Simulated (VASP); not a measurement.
Set up this calculation in VASP 6.6.1, as the native input.

- Task: single point
- Functional: PBEsol
- Dispersion: D3(BJ)
- Potentials or basis: VASP PAW PBE potentials, release 64 (Mg)
- Cutoff: 520 eV
- k mesh: 12 × 12 × 1
- Occupations: methfessel-paxton, width 0.1 eV
- Spin: no spin polarisation
- Dipole correction: yes
- Further INCAR settings: ALGO = Normal; EDIFF = 1e-06; NBANDS = 10; NELMDL = -8

The structure of Mg lies in POSCAR:

```
Mg
1.0
    3.1167713239      0.0000000000      0.0000000000
   -1.5583856620      2.6992031443      0.0000000000
    0.0000000000      0.0000000000     25.0818443209
Mg
3
Direct
    0.6666666667      0.3333333333      0.2790863347
    0.3333333333      0.6666666667      0.3800142621
    0.6666666667      0.3333333333      0.4786120418
```

One way to write it, as run:

INCAR

```
SYSTEM = Mg
PREC     = Accurate       ! precision mode
ENCUT    = 520            ! plane-wave cutoff, eV
EDIFF    = 1E-6           ! SCF threshold, eV
ISMEAR   = 1              ! smearing method
SIGMA    = 0.1            ! smearing width, eV
LREAL    = .False.        ! projectors in reciprocal space
LASPH    = .True.         ! aspherical terms in the spheres
NELM     = 120            ! most SCF steps
ALGO     = Normal         ! electronic algorithm
ISIF     = 2              ! what is computed and relaxed
LWAVE    = .False.        ! write WAVECAR
LCHARG   = .False.        ! write CHGCAR
LDIPOL   = .True.       
IDIPOL   = 3            
DIPOL    = 0.5 0.5 0.379
GGA      = PS             ! functional
IVDW     = 12             ! dispersion correction
NBANDS   = 10             ! bands
GGA_COMPAT= .False.      
NELMDL   = -8
```

KPOINTS

```
Automatic mesh
0
Gamma
  12 12 1
  0 0 0
```

Potentials or basis: VASP PAW PBE potentials, release 64 (Mg).

Launch:

```bash
$ cat potpaw_PBE.64/Mg/POTCAR > POTCAR
$ mpirun -np 1 vasp_std > vasp.out
```

It gave:

The largest force is 0.191 eV/Å. The band gap on the k mesh is zero (bands 3 and 4 overlap by 1.32 eV) and the dispersion energy per atom is -0.187 eV.

Caveat: the PAW data sets were made with another functional, which shifts forces and pressure a little.

Run time: 73 s on 1 thread of Intel Xeon 8481C (shared host), peak memory 0.32 GiB.
